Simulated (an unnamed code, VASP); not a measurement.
## Two plane-wave programs on Eu

```
Eu
1.0
     1.94232   -3.38433    0.00000
     1.94232    3.38433    0.00000
     0.00000    0.00000    6.16692
Eu
2
Direct
  0.83687 0.16313 0.75000
  0.16313 0.83687 0.25000
```

Change from the starting cell: volume scaled by 0.92, no spin polarisation, PAW files.

Alike in both runs: task single point; functional LDA; k mesh 10 × 10 × 5; occupations fermi-dirac, width 0.08 eV; no spin polarisation.

|  | VASP | unnamed code |
| --- | --- | --- |
| version | VASP 6.6.1 | unnamed code |
| potentials or method | VASP PAW PBE potentials, release 64 (Eu) | PAW with the unnamed code's default frozen-core files, scalar-relativistic |
| plane-wave cutoff (eV) | 690 | 420 |
| valence electrons in the cell | 34 | 34 |

```csv
,VASP,unnamed code,unnamed code less VASP
pressure (GPa),-6.8,-6.7,+0.12
"traceless stress, the component that is largest in VASP (GPa)",0.42,0.43,+0.008
rms of the force components (eV/Å),0.008,0.008,0.0000
```

VASP's potentials were made for PBE, not for LDA. LDA's correlation is that of Perdew and Zunger in VASP and of Perdew and Wang (1992) in the unnamed code. Atom by atom the forces differ by 0.000 eV/Å (rms over components).

Spin-orbit coupling is off throughout.

How long it took:

|  | VASP | unnamed code |
| --- | --- | --- |
| wall time | not given | 13 s |
| run on | 4 cores (one MPI rank each) | 1 thread |
| processor | Intel Xeon Platinum 8259CL (Skylake/Cascade Lake) | Arm Neoverse V1 |
| launch command | `mpirun -np 4 vasp_std > vasp.out` | `dft run input.yaml --threads 1 --pin off --max-ram 3072MiB --backend cpu --events-out ev --progress --plain --runs-dir out` |

Each time is that of a single run on a host shared with other jobs, which can slow it. A time includes anything else that the run computed. The unnamed code was a development build.
